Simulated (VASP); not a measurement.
# TaN: single point with r2SCAN+rVV10

Crystal: TaN.

```
CELL_PARAMETERS angstrom
2.92997 0.00000 0.00000
-1.46499 2.53743 0.00000
0.00000 0.00000 2.87994
ATOMIC_POSITIONS crystal
Ta 0.00000 0.00000 0.00000
N 0.33333 0.66667 0.50000
```

```json
{
  "Program": "VASP 6.6.1",
  "Task": "single point",
  "Functional": "r2SCAN",
  "Dispersion": "rVV10",
  "Potentials or basis": "VASP PAW PBE potentials, release 64 (Ta_pv, N)",
  "Cutoff": "660 eV",
  "k mesh": "18 × 18 × 14",
  "Occupations": "gaussian, width 0.1 eV",
  "Spin": "no spin polarisation",
  "Dipole correction": "no",
  "Further INCAR settings": "ALGO = Normal; EDIFF = 1e-06; NBANDS = 15"
}
```

| Quantity | Value |
| --- | --- |
| Pressure | 2.3 GPa |
| Band gap on the k mesh | zero (bands 8 and 9 overlap by 0.26 eV) |

Stress tensor (GPa, compression positive):
```
2.23 0.00 0.00
0.00 2.23 0.00
0.00 0.00 2.46
```

Levels at points of the mesh, in eV from the Fermi level:
```tsv
k point	band 6	band 7	band 8	band 9	band 10	band 11
(0.00, 0.00, 0.00)	-4.84	-4.43	-3.16	2.54	3.78	3.78
(0.50, 0.00, 0.00)	-5.50	-3.64	-3.41	3.24	4.22	5.52
(0.00, 0.00, 0.50)	-3.98	-3.98	-0.08	-0.08	2.39	3.65
(0.50, 0.00, 0.50)	-6.50	-5.97	-0.52	4.52	5.56	6.17
```

Run time: 8.1 min on 1 thread of Intel Xeon 8481C (shared host), peak memory 0.36 GiB.

Caveat: the PAW data sets were made with another functional, which shifts forces and pressure a little; spin-orbit coupling is left out, which moves the levels of the heavy elements.
